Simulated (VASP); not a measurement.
# AlN (F-43m) in VASP: a series of runs

The runs below take AlN through single point, with PBE-based screened hybrid with 20 % exact exchange, PBE-based screened hybrid with 10 % exact exchange, r2SCAN, LDA.

Everything below comes from runs of VASP 6.6.1. Logs are shortened: lines on timing, memory, paths and dates and some standing lists are left out, and cuts for length are marked.

### 1 The cell of the first run

The structure is cubic, space group F-43m (No. 216). The conventional cell has a = 4.370 Å, b = 4.370 Å, c = 4.370 Å, α = 90.00°, β = 90.00°, γ = 90.00°. Within 2.5 Å of Al (site symmetry -43m) lie 4 N at 1.89 Å. N (site symmetry -43m) has 4 Al at 1.89 Å within 2.5 Å.

### 2 Single point, PBE-based screened hybrid with 20 % exact exchange

Contents of POSCAR:

```
AlN
1.0
    0.0000000000      2.1848764127      2.1848764127
    2.1848764127      0.0000000000      2.1848764127
    2.1848764127      2.1848764127      0.0000000000
Al N
1 1
Direct
    0.0000000000      0.0000000000      0.0000000000
    0.2500000000      0.2500000000      0.2500000000
```

Contents of INCAR.step1:

```
SYSTEM = AlN
ALGO = Normal ; EDIFF = 1E-5
ENCUT = 520 ; GGA = PE
GGA_COMPAT = .False. ; ISIF = 2
ISMEAR = 0 ; LASPH = .True.
LCHARG = .False. ; LREAL = .False.
LWAVE = .True. ; NBANDS = 11
NELM = 120 ; PREC = Accurate
SIGMA = 0.01
```

Contents of INCAR.step2:

```
SYSTEM = AlN
AEXX = 0.2 ; ALGO = Normal
EDIFF = 1E-6 ; ENCUT = 520
GGA = PE ; GGA_COMPAT = .False.
HFSCREEN = 0.2078 ; ISIF = 2
ISMEAR = 0 ; ISTART = 1
LASPH = .True. ; LCHARG = .False.
LHFCALC = .True. ; LREAL = .False.
LWAVE = .False. ; NBANDS = 11
NELM = 120 ; PREC = Accurate
PRECFOCK = Normal ; SIGMA = 0.01
```

Contents of KPOINTS:

```
k-points
0
Gamma
  4 4 4
  0 0 0
```

Potentials or basis: VASP PAW PBE potentials, release 64 (Al, N).

Command:

```
cat potpaw_PBE.64/Al/POTCAR potpaw_PBE.64/N/POTCAR > POTCAR
cp INCAR.step1 INCAR
mpirun -np 1 vasp_std > vasp.out
cp INCAR.step2 INCAR
mpirun -np 1 vasp_std > vasp.out
```

OUTCAR:

```text
SYSTEM = AlN
   AEXX = 0.2
   EDIFF = 1E-6
   ENCUT = 520
   GGA = PE
   HFSCREEN = 0.2078
   ISIF = 2
   ISMEAR = 0
   ISTART = 1
   LASPH = .True.
   LHFCALC = .True.
   LREAL = .False.
   NELM = 120
   PREC = Accurate
   PRECFOCK = Normal

 ion  position               nearest neighbor table
   1  0.000  0.000  0.000-   2 1.89   2 1.89   2 1.89   2 1.89
   2  0.250  0.250  0.250-   1 1.89   1 1.89   1 1.89   1 1.89

  LATTYP: Found a face centered cubic cell.
 ALAT       =     4.3697528254

  Lattice vectors:

 A1 = (   0.0000000000,   2.1848764127,   2.1848764127)
 A2 = (   2.1848764127,   0.0000000000,   2.1848764127)
 A3 = (   2.1848764127,   2.1848764127,   0.0000000000)

Analysis of symmetry for initial positions (statically):
=====================================================================
 Subroutine PRICEL returns:
 Original cell was already a primitive cell.

 Routine SETGRP: Setting up the symmetry group for a
 face centered cubic supercell.

 Subroutine GETGRP returns: Found 24 space group operations
 (whereof 24 operations were pure point group operations)
 out of a pool of 48 trial point group operations.

The static configuration has the point symmetry T_d .

Analysis of symmetry for dynamics (positions and initial velocities):
=====================================================================
 Subroutine PRICEL returns:
 Original cell was already a primitive cell.

 Routine SETGRP: Setting up the symmetry group for a
 face centered cubic supercell.

 Subroutine GETGRP returns: Found 24 space group operations
 (whereof 24 operations were pure point group operations)
 out of a pool of 48 trial point group operations.

The dynamic configuration has the point symmetry T_d .

 Subroutine INISYM returns: Found 24 space group operations
 (whereof 24 operations are pure point group operations),
 and found     1 'primitive' translations

----------------------------------------------------------------------------------------

                                     Primitive cell

  volume of cell :      20.8598

  direct lattice vectors                    reciprocal lattice vectors
     0.000000000  2.184876413  2.184876413    -0.228845896  0.228845896  0.228845896
[... 82 lines left out ...]
   EMIN   =  10.00;   EMAX   =-10.00  energy-range for DOS
   EFERMI =   0.00;   METHOD = LEGACY
   ISMEAR =     0;   SIGMA  =   0.01  broadening in eV -4-tet -1-fermi 0-gaus
   EFERMI_NEDOS =   21; number of points for ismear=-14 and -15
   IALGO  =     38    algorithm
   IMIX   =      1    mixing-type and parameters
     AMIX     =   0.40;   BMIX     =  1.00
     AMIX_MAG =   1.60;   BMIX_MAG =  1.00
  volume/ion in A,a.u.               =      10.43        70.38
  Fermi-wavevector in a.u.,A,eV,Ry     =   1.189418  2.247675 19.248378  1.414716
  Thomas-Fermi vector in A             =   2.325526
   LORBIT       =      0    0 simple, 1 ext, 2 COOP (PROOUT), +10 PAW based schemes
   GGA     = PE    functional components
   LHFCALC =     T    Hartree Fock is set to
   PRECFOCK=normal    Normal, Fast or Accurate (Low or Medium for compatibility)
   ENCUT4O =  -1.0   cutoff for four orbital integrals eV
   NKREDX  =     1    reduce k-point grid by
   NKREDY  =     1    reduce k-point grid by
   NKREDZ  =     1    reduce k-point grid by
   AEXX    =    0.2000 exact exchange contribution
   HFSCREEN=    0.2078 screening length (either q_TF or 0.3 A-1)
   HFSCREENC=   0.2078 screening length for correlation (either q_TF or 0.3 A-1)
   ENCUTFOCK=  -1.0 apply spherical cutoff to Coloumb kernel
   IVDW    =     0    specifies the selected vdW correction
   LEPSILON=     F    determine dielectric tensor
   LRPA    =     F    only Hartree local field effects (RPA)
 non-spin polarized calculation
 Gauss-broadening in eV      SIGMA  =   0.01
  energy-cutoff  :      520.00
  volume of cell :       20.86
 maximum number of plane-waves:       588
 NGX is ok and might be reduce to    24

 number of electron       8.0000000 magnetization

 Free energy of the ion-electron system (eV)
  ---------------------------------------------------
  ext. energy  EPLUGINS =         0.00000000
  ---------------------------------------------------
  free energy    TOTEN  =       -16.84396181 eV

  energy without entropy =      -16.84396181  energy(sigma->0) =      -16.84396181

 E-fermi :   5.3229     XC(G=0):  -9.3872

 val. band max:        5.2395181094   @ k =   0.0000   0.0000   0.0000
 cond. band min:       9.5345157260   @ k =   0.5000   0.5000   0.0000
 fundamental gap:      4.2949976166
 Fermi energy:         5.3229059952

 k-point     1 :       0.0000    0.0000    0.0000
  band No.  band energies     occupation
      1     -10.9276      2.00000
      2       5.2395      2.00000
      3       5.2395      2.00000
      4       5.2395      2.00000
      5      10.5171      0.00000
      6      19.1175      0.00000
      7      19.1175      0.00000
      8      19.1175      0.00000
      9      24.4288      0.00000
     10      24.4288      0.00000
     11      25.8233      0.00000
[... 85 lines left out ...]
 k-point     8 :      -0.2500    0.5000    0.2500
  band No.  band energies     occupation
      1      -8.0407      2.00000
      2       1.1937      2.00000
      3       1.5687      2.00000
      4       2.4030      2.00000
      5      12.3952      0.00000
      6      17.9941      0.00000
      7      18.5741      0.00000
      8      18.9484      0.00000
      9      24.1229      0.00000
     10      25.7338      0.00000
     11      32.1581      0.00000

------------------------ aborting loop because EDIFF is reached ----------------------------------------

  FORCE on cell =-STRESS in cart. coord.  units (eV):
  Direction    XX          YY          ZZ          XY          YZ          ZX
  --------------------------------------------------------------------------------------
  -------------------------------------------------------------------------------------
  Total        0.0309762      0.0309762      0.0309762     -0.0000000     -0.0000000     -0.0000000
  in kB        2.3791872      2.3791872      2.3791872     -0.0000000     -0.0000000     -0.0000000
  external PRESSURE =       2.3791872 kB  Pullay stress =       0.0000000 kB

 VOLUME and BASIS-vectors are now :
 -----------------------------------------------------------------------------
  energy-cutoff  :      520.00
  volume of cell :       20.86
      direct lattice vectors                 reciprocal lattice vectors
     0.000000000  2.184876413  2.184876413    -0.228845896  0.228845896  0.228845896
     2.184876413  0.000000000  2.184876413     0.228845896 -0.228845896  0.228845896
     2.184876413  2.184876413  0.000000000     0.228845896  0.228845896 -0.228845896

 POSITION                                       TOTAL-FORCE (eV/Angst)
 -----------------------------------------------------------------------------------
      0.00000      0.00000      0.00000         0.000000      0.000000     -0.000000
      1.09244      1.09244      1.09244        -0.000000     -0.000000      0.000000
 -----------------------------------------------------------------------------------
    total drift:                               -0.000011      0.000000     -0.000006

  FREE ENERGIE OF THE ION-ELECTRON SYSTEM (eV)
  ---------------------------------------------------
  free  energy   TOTEN  =       -16.8439618136 eV

  energy  without entropy=      -16.8439618136  energy(sigma->0) =      -16.84396181
```

OUTCAR.step1:

```text
SYSTEM = AlN
   EDIFF = 1E-5
   ENCUT = 520
   GGA = PE
   ISIF = 2
   ISMEAR = 0
[... 316 lines left out ...]
      0.00000      0.00000      0.00000        -0.000000     -0.000000     -0.000000
      1.09244      1.09244      1.09244         0.000000      0.000000      0.000000
 -----------------------------------------------------------------------------------
    total drift:                                0.000000      0.000000      0.000000

  FREE ENERGIE OF THE ION-ELECTRON SYSTEM (eV)
  ---------------------------------------------------
  free  energy   TOTEN  =       -14.8041297957 eV

  energy  without entropy=      -14.8041297957  energy(sigma->0) =      -14.80412980
```

OSZICAR.step1:

```text
N       E                     dE             d eps       ncg     rms          rms(c)
DAV:   1     0.949706706558E+01    0.94971E+01   -0.37595E+03   176   0.601E+02
DAV:   2    -0.164034310988E+02   -0.25900E+02   -0.25140E+02   208   0.137E+02
DAV:   3    -0.172067655574E+02   -0.80333E+00   -0.80257E+00   218   0.224E+01
DAV:   4    -0.172104349332E+02   -0.36694E-02   -0.36692E-02   191   0.165E+00
DAV:   5    -0.172104748360E+02   -0.39903E-04   -0.39903E-04   226   0.168E-01    0.864E+00
DAV:   6    -0.148158113379E+02    0.23947E+01   -0.11799E+01   211   0.173E+01    0.284E+00
DAV:   7    -0.148102398285E+02    0.55715E-02   -0.17423E-01   188   0.320E+00    0.207E+00
DAV:   8    -0.148054302395E+02    0.48096E-02   -0.27924E-02   185   0.159E+00    0.573E-01
DAV:   9    -0.148040673387E+02    0.13629E-02   -0.38226E-03   212   0.369E-01    0.236E-01
DAV:  10    -0.148041169548E+02   -0.49616E-04   -0.42158E-04   191   0.132E-01    0.219E-02
DAV:  11    -0.148041298771E+02   -0.12922E-04   -0.13049E-05   197   0.268E-02    0.161E-02
DAV:  12    -0.148041297957E+02    0.81424E-07   -0.35080E-07   103   0.461E-03
   1 F= -.14804130E+02 E0= -.14804130E+02  d E =-.994981E-17
```

Wall time 62 s (1 thread of Intel Xeon (Emerald Rapids), shared host); peak memory 0.23 GiB.

Results:

* Free energy: -16.8440 eV
* Pressure: 0.2 GPa
* Band gap on the k mesh: 4.29 eV (least direct gap 5.28 eV)

Levels at points of the mesh, in eV from the valence-band top:
```csv
k point,band 1,band 2,band 3,band 4,band 5,band 6,band 7,band 8
"(0.00, 0.00, 0.00)",-16.17,0.00,0.00,0.00,5.28,13.88,13.88,13.88
"(0.50, 0.00, 0.00)",-14.01,-6.25,-0.52,-0.52,8.56,11.28,12.41,12.41
"(0.50, 0.50, 0.00)",-13.34,-5.24,-1.92,-1.92,4.29,9.77,15.66,17.38
```

Caveat: the k points lie up to 0.62 Å⁻¹ apart; the structure was generated, so it needn't be the stable form of AlN; the PAW data sets were made with another functional, which shifts forces and pressure a little.

### 3 Single point, PBE-based screened hybrid with 10 % exact exchange

POSCAR is that of step 2.

Contents of INCAR.step1:

```
  PREC = Accurate
  ENCUT = 520
  EDIFF = 1E-5
  ISMEAR = 0
  SIGMA = 0.01
  LREAL = F
  LASPH = T
  NELM = 120
  ALGO = Normal
  ISIF = 2
  LWAVE = T
  LCHARG = F
  NBANDS = 11
  GGA = PE
  GGA_COMPAT = F
```

Contents of INCAR.step2:

```
  PREC = Accurate
  ENCUT = 520
  EDIFF = 1E-6
  ISMEAR = 0
  SIGMA = 0.01
  LREAL = F
  LASPH = T
  NELM = 120
  ALGO = Normal
  ISIF = 2
  LWAVE = F
  LCHARG = F
  GGA = PE
  LHFCALC = T
  AEXX = 0.1
  HFSCREEN = 0.3
  PRECFOCK = Normal
  NBANDS = 11
  ISTART = 1
  GGA_COMPAT = F
```

Contents of KPOINTS:

```
regular mesh
0
Gamma
  4 4 4
```

Potentials or basis: VASP PAW PBE potentials, release 64 (Al, N).

Command:

```
cat potpaw_PBE.64/Al/POTCAR potpaw_PBE.64/N/POTCAR > POTCAR
cp INCAR.step1 INCAR
mpirun -np 1 vasp_std > vasp.out
cp INCAR.step2 INCAR
mpirun -np 1 vasp_std > vasp.out
```

Wall time 58 s (1 thread of Intel Xeon 8481C, shared host); peak memory 0.23 GiB.

Results (log left out):

| Item | Value |
| --- | --- |
| Free energy | -15.6698 eV |
| Pressure | 2.4 GPa |
| Band gap on the k mesh | 3.70 eV (least direct gap 4.62 eV) |

Levels at points of the mesh, in eV from the valence-band top:
```
           k point  band 1  band 2  band 3  band 4  band 5  band 6  band 7  band 8
(0.00, 0.00, 0.00)  -15.55    0.00    0.00    0.00    4.62   13.09   13.09   13.09
(0.50, 0.00, 0.00)  -13.45   -6.04   -0.50   -0.50    7.85   10.45   11.65   11.65
(0.50, 0.50, 0.00)  -12.80   -5.06   -1.84   -1.84    3.70    9.07   14.68   16.42
```

Caveat: the k points lie up to 0.62 Å⁻¹ apart; the structure was generated, so it needn't be the stable form of AlN; the PAW data sets were made with another functional, which shifts forces and pressure a little. A k mesh can miss the band edges.

(Continued in part 2 of 2.)
